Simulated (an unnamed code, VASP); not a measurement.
HfSi2N2 in VASP and in the unnamed code

```
Hf Si N
1.0
     0.00000    3.40158    3.82339
     2.29369    0.00000    3.82339
     2.29369    3.40158    0.00000
Hf Si N
1 2 2
Direct
  0.00000 0.00000 0.00000
  0.75000 0.75000 0.75000
  0.25000 0.25000 0.25000
  0.32374 0.32374 0.67626
  0.67626 0.67626 0.32374
```

Change from the starting cell: species swapped into the SrFe2As2 type (Fmmm, No. 69).

Alike in both runs: functional PBE; k mesh 6 × 6 × 6; occupations gaussian, width 0.1 eV; no spin polarisation.

The unnamed code relaxed the structure, and its values are those at the end. VASP's run is a single point on that final structure, the one shown.

|  | VASP | unnamed code |
| --- | --- | --- |
| version | VASP 6.6.1 | unnamed code |
| potentials or method | VASP PAW PBE potentials, release 64 (Hf_pv, Si, N) | scalar-relativistic, plane waves, PAW |
| plane-wave cutoff (eV) | 520 | 420 |
| valence electrons in the cell | 28 | 44 |

VASP gave:

- gap on the k mesh at the Fermi level (eV): none
- pressure (GPa): -0.6
- rms of the force components (eV/Å): 0.009

Task: Which values does the unnamed code return?

Result: gap on the k mesh at the Fermi level (eV): none; pressure (GPa): 0.0; rms of the force components (eV/Å): 0.006.

A gap of «none» marks a metal or a gap that the smearing closes. VASP's potentials hold 28 valence electrons a cell and the unnamed code's 44, so a difference there can come from the potentials and not from the codes.

Neither program's run includes spin-orbit coupling.

Cost of the runs:

- unnamed code: 253 s of wall time on 1 thread of an Intel Xeon at 2.5 GHz (Skylake/Cascade Lake), started by `dft run input.yaml --threads 1 --pin off --max-ram 2560MiB --backend cpu --events-out ev --progress --plain --runs-dir out`.

Each run was timed once on a shared host, so it is rough. The unnamed code's time covers its whole relaxation, of 20 steps. The unnamed code was a development build. These times show the scale of the cost.
